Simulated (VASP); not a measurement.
A run of VASP 6.6.1 is set up as follows.

INCAR

```
SYSTEM = ZrH2
PREC = Accurate
ENCUT = 520
EDIFF = 1E-6
ISMEAR = 1
SIGMA = 0.1
LREAL = .False.
LASPH = .True.
NELM = 80
ALGO = Normal
ISIF = 2
LWAVE = .False.
LCHARG = .False.
GGA = PS
NBANDS = 14
```

Contents of KPOINTS:

```
Automatic mesh
0
Gamma
  7 7 7
  0 0 0
```

Contents of POSCAR:

```
ZrH2
1.0
   -0.0090848080      2.3823361529      2.4235572212
    2.3340469043      0.0315771952      2.3828952180
    2.3782330143      2.3858602597     -0.0126089148
Zr H
1 2
Direct
    0.0111300000      0.9968200000      0.9853300000
    0.7571800000      0.7451600000      0.7542700000
    0.2512000000      0.2591500000      0.2347700000
```

Potentials or basis: VASP PAW PBE potentials, release 64 (Zr_sv, H).

Launch:

```console
$ cat potpaw_PBE.64/Zr_sv/POTCAR potpaw_PBE.64/H/POTCAR > POTCAR
$ mpirun -np 1 vasp_std > vasp.out
```

(1) Predict the pressure.

(2) What does it give for the band gap on the k mesh?

Results:

(1) 0.7 GPa.

(2) zero (bands 7 and 8 overlap by 0.45 eV).

Caveat: the PAW data sets were made with another functional, which shifts forces and pressure a little.

Run time: the PBEsol single point behind this (3 atoms in its input) took 37 s on one MPI rank of Intel Xeon Platinum 8488C (Sapphire Rapids). The host was shared with other jobs.
